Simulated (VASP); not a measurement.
Write the native input for VASP 6.6.1 that does the following.

```yaml
Task: single point
Functional: PBE0
Potentials_or_basis: VASP PAW PBE potentials, release 64 (B)
Cutoff: 520 eV
k_mesh: 1 × 1 × 1
Occupations: fermi-dirac, width 0.01 eV
Spin: collinear spin
Starting_moments: "[1.0] μB"
Dipole_correction: no
Grid_for_exact_exchange_PRECFOCK: Normal
Further_INCAR_settings: ALGO = Normal; EDIFF = 1e-06; NBANDS = 12; ISYM = 0
Share_of_exact_exchange: 0.25
```

System: B.

```
B
1.0
    14.00000    0.00000    0.00000
     0.00000   14.40000    0.00000
     0.00000    0.00000   14.80000
B
1
Direct
  0.50000 0.50000 0.50000
```

The input as run:

POSCAR

```
B
1.0
   14.0000000000      0.0000000000      0.0000000000
    0.0000000000     14.4000000000      0.0000000000
    0.0000000000      0.0000000000     14.8000000000
B
1
Direct
    0.5000000000      0.5000000000      0.5000000000
```

INCAR.step1

```
SYSTEM = B
ALGO = Normal
EDIFF = 1E-5
ENCUT = 520
GGA = PE
ISIF = 2
ISMEAR = -1
ISPIN = 2
ISYM = 0
LASPH = .TRUE.
LCHARG = .FALSE.
LORBIT = 11
LREAL = .FALSE.
LWAVE = .TRUE.
MAGMOM = 1
NBANDS = 12
NELM = 150
PREC = Accurate
SIGMA = 0.01
```

INCAR.step2

```
SYSTEM = B
AEXX = 0.25
ALGO = Normal
EDIFF = 1E-6
ENCUT = 520
GGA = PE
ISIF = 2
ISMEAR = -1
ISPIN = 2
ISTART = 1
ISYM = 0
LASPH = .TRUE.
LCHARG = .FALSE.
LHFCALC = .TRUE.
LORBIT = 11
LREAL = .FALSE.
LWAVE = .FALSE.
MAGMOM = 1
NBANDS = 12
NELM = 150
PREC = Accurate
PRECFOCK = Normal
SIGMA = 0.01
```

KPOINTS

```
k-points
0
G
  1 1 1
  0 0 0
```

Potentials or basis: VASP PAW PBE potentials, release 64 (B).

The run is started by

```bash
$ cat potpaw_PBE.64/B/POTCAR > POTCAR
$ cp INCAR.step1 INCAR
$ mpirun -np 1 vasp_gam > vasp.out
$ cp INCAR.step2 INCAR
$ mpirun -np 1 vasp_gam > vasp.out
```

It gave:

- Pressure: 0.0 GPa
- Band gap on the k mesh: 2.93 eV
- Net moment: 1.00 μB per cell
- Site moments: B +0.42 μB
- Valence electrons inside the program's atomic spheres: B 1.36

Caveat: the PAW data sets were made with another functional, which shifts forces and pressure a little.

It took 23 min on 1 thread of AMD EPYC 7R43 64-Core Processor (Zen 3) (shared host), peak memory 2.7 GiB.
